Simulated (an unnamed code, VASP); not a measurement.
Given: the input of a run of the unnamed code on MnO.

File input.yaml:

```yaml
crystal:
  lattice:
    - [0.0, 2.2239077028, 2.2239077028]
    - [2.2239077028, 0.0, 2.2239077028]
    - [2.2239077028, 2.2239077028, 0.0]
  atoms:
    - { symbol: Mn, position: [0.0, 0.0, 0.0], spin: 4.0 }
    - { symbol: O, position: [0.5, 0.5, 0.5] }
hamiltonian:
  xc: lda
  pseudopotentials: { kind: paw }
magnetization:
  spin_polarized: true
kpoints:
  mp_grid: { grid: [10, 10, 10] }
scf:
  occupations: { method: fermi_dirac, width: 0.05 }
output:
  forces: true
  stress: true
  eigenvalues: true
```

Potentials or basis: unnamed-code PAW.

The run is started by

```bash
$ dft run input.yaml --threads 2 --pin off --max-ram 5632MiB --backend cpu --events-out ev --progress --plain --runs-dir out
```

Question: Translate it to VASP 6.6.1. Potentials there: VASP PAW LDA potentials, release 64 (Mn_sv, O).

Answer: As run (the cutoff follows the program's own potentials):

File INCAR:

```
SYSTEM = MnO
ALGO = Normal
EDIFF = 1E-6
ENCUT = 700
GGA = CA
GGA_COMPAT = .False.
ISIF = 2
ISMEAR = -1
ISPIN = 2
LASPH = .True.
LCHARG = .True.
LELF = .True.
LMAXMIX = 4
LORBIT = 11
LREAL = .False.
LVHAR = .True.
LWAVE = .False.
MAGMOM = 4 0
NBANDS = 22
NELM = 200
PREC = Accurate
SIGMA = 0.05
```

File KPOINTS:

```
k-points
0
Gamma
  10 10 10
  0 0 0
```

Contents of POSCAR:

```
MnO
1.0
    0.0000000000      2.2239077028      2.2239077028
    2.2239077028      0.0000000000      2.2239077028
    2.2239077028      2.2239077028      0.0000000000
Mn O
1 1
Direct
    0.0000000000      0.0000000000      0.0000000000
    0.5000000000      0.5000000000      0.5000000000
```

Potentials or basis: VASP PAW LDA potentials, release 64 (Mn_sv, O).

The run is started by

```bash
$ cat potpaw_LDA.64/Mn_sv/POTCAR potpaw_LDA.64/O/POTCAR > POTCAR
$ mpirun -np 1 vasp_std > vasp.out
```

Both were run:

|  | VASP | unnamed code | unnamed code less VASP |
| --- | --- | --- | --- |
| gap on the k mesh at the Fermi level (eV) | none | none | - |
| pressure (GPa) | -18.6 | -16.5 | +2.04 |
| net moment per atom (μB) | 2.26 | 2.30 | +0.041 |
| size of the moment on the site where the two differ most (μB) | 0.18 | 0.22 | +0.040 |

LDA's correlation is that of Perdew and Zunger in VASP and of Perdew and Wang (1992) in the unnamed code. Site moments also hang on the region over which each program counts them. A gap of «none» marks a metal or a gap that the smearing closes.

How long it took:

- unnamed code: 1.6 s of wall time on 2 threads of an Intel Xeon Platinum 8488C (Sapphire Rapids), started by `dft run input.yaml --threads 2 --pin off --max-ram 5632MiB --backend cpu --events-out ev --progress --plain --runs-dir out`.

Each time is that of a single run on a host shared with other jobs, which can slow it. A run may also have computed things that aren't shown. The unnamed code was a development build. These times show the scale of the cost.
